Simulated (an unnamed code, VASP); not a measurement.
## Two plane-wave programs on TaCu14

```
Ta Cu
1.0
    -3.63035    3.63035    3.63035
     3.63035   -3.63035    3.63035
     3.63035    3.63035   -3.63035
Ta Cu
1 14
Direct
  0.22812 0.45547 0.22798
  0.98560 0.24748 0.73108
  0.00282 0.50792 0.50574
  0.00554 0.75444 0.25561
  0.23731 0.00641 0.76974
  0.26266 0.24749 0.51690
  0.25575 0.75444 0.00539
  0.49363 0.98647 0.49349
  0.51704 0.24748 0.26252
  0.50588 0.50792 0.00268
  0.49947 0.75444 0.74954
  0.76988 0.00641 0.23717
  0.73122 0.24748 0.98546
  0.76087 0.52096 0.76073
  0.74968 0.75444 0.49932
```

Alike in both runs: functional PBE; k mesh 4 × 4 × 4; occupations methfessel-paxton of order 1, width 0.1 eV; no spin polarisation.

The unnamed code relaxed the structure, and its values are those at the end. VASP's run is a single point on that final structure, the one shown.

```csv
,VASP,unnamed code
version,VASP 6.6.1,unnamed code
potentials or method,"VASP PAW PBE potentials, release 64 (Ta_pv, Cu), cutoff 520 eV",plane-wave PAW DFT
valence electrons in the cell,165,279
```

VASP gave:

```
rms of the force components (eV/Å) : 0.006
```

Problem. Which values does the unnamed code return?

Solution. rms of the force components (eV/Å): 0.004.

VASP's potentials hold 165 valence electrons a cell and the unnamed code's 279, so a difference there can come from the potentials and not from the codes.

Neither program's run includes spin-orbit coupling.

Cost of the runs:

|  | unnamed code | VASP |
| --- | --- | --- |
| wall time | 88 s | not given |
| run on | 8 threads | 1 core |
| processor | Arm Neoverse V2 | Intel Xeon 8259CL |
| launch command | `dft run input.yaml --threads 8 --pin off --max-ram 18841MiB --backend cpu --events-out ev --progress --plain --runs-dir out` | `mpirun -np 1 vasp_std > vasp.out` |

Each time is that of a single run on a host shared with other jobs, which can slow it. The unnamed code's time covers its whole relaxation, of 4 steps. The unnamed code was a development build.
